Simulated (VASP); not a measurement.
Crystal: LaPSe4.

```xyz
6
Lattice="4.5684 0.0000 0.0000 -2.2842 3.9563 0.0000 0.0000 0.0000 10.4991" Properties=species:S:1:pos:R:3 pbc="T T T"
La    0.0000    0.0000    0.0000
P     0.0000    0.0000    5.2496
Se    0.0000    2.6376    7.9851
Se    0.0000    2.6376    2.5141
Se    2.2842    1.3188    7.9851
Se    2.2842    1.3188    2.5141
```

The cell was generated, and may not be a known phase.

```yaml
Program: VASP 6.6.1
Task: relaxation of cell and atoms
Functional: PBE
Potentials_or_basis: VASP PAW PBE potentials, release 64 (La, P, Se)
Cutoff: 500 eV
k_mesh: 3 × 3 × 1
Occupations: gaussian, width 0.15 eV
Spin: no spin polarisation
```

At the start: pressure -2.8 GPa; volume 31.63 Å³/atom.

Task: How do energy, volume and symmetry change on relaxing?

Result: Over 14 steps the energy falls by 439.9 meV/atom and the volume is 24.47 Å³/atom (-22.6 %); space group P6/mmm (No. 191, to 0.1 Å) before and after.

The path:
```
step  energy change (eV)  largest force (eV/Å)  pressure (GPa)  volume (Å³)
   1              0.0000                0.8017           -2.80       189.76
   2             -1.0673                0.4404           -1.29       174.38
   3             -1.7856                0.2532            0.41       160.34
   4             -1.6331                0.8887            9.62       131.26
   5             -2.1339                0.7093            3.34       146.47
   6             -2.2750                0.4678           -1.44       154.19
   7             -2.3168                0.5715            0.01       151.58
   8             -2.3971                0.5221           -0.34       151.82
   9             -2.5681                0.2522           -1.31       152.52
  10             -2.3868                0.5404           -2.47       153.82
  11             -2.5956                0.0402           -1.78       152.87
  12             -2.6328                0.0299            0.01       146.93
  13             -2.6329                0.0277           -0.03       147.08
  14             -2.6397                0.0245           -0.04       146.83
```

Final structure:
```yaml
crystal:
  lattice:
    - [4.72715, 0.00000, 0.00000]
    - [-2.36357, 4.09383, 0.00000]
    - [0.00000, 0.00000, 7.58724]
  atoms:
    - { symbol: La, position: [0.00000, 0.00000, 0.00000] }
    - { symbol: P, position: [0.00000, 0.00000, 0.50000] }
    - { symbol: Se, position: [0.33333, 0.66667, 0.73835] }
    - { symbol: Se, position: [0.33333, 0.66667, 0.26165] }
    - { symbol: Se, position: [0.66667, 0.33333, 0.73835] }
    - { symbol: Se, position: [0.66667, 0.33333, 0.26165] }
```

Caveat: the k points lie up to 0.83 Å⁻¹ apart in the final cell, too coarse for converged energies, forces and pressures; the volume moved by over 15 % at a fixed basis, so the end points are rough.

Time and hardware: the PBE cell relaxation behind this (6 atoms in its input) took 9.1 min on one MPI rank of Intel Xeon 8481C. Launch command: `mpirun -np 1 vasp_std > vasp.out`. The host was shared with other jobs, which can slow a run.
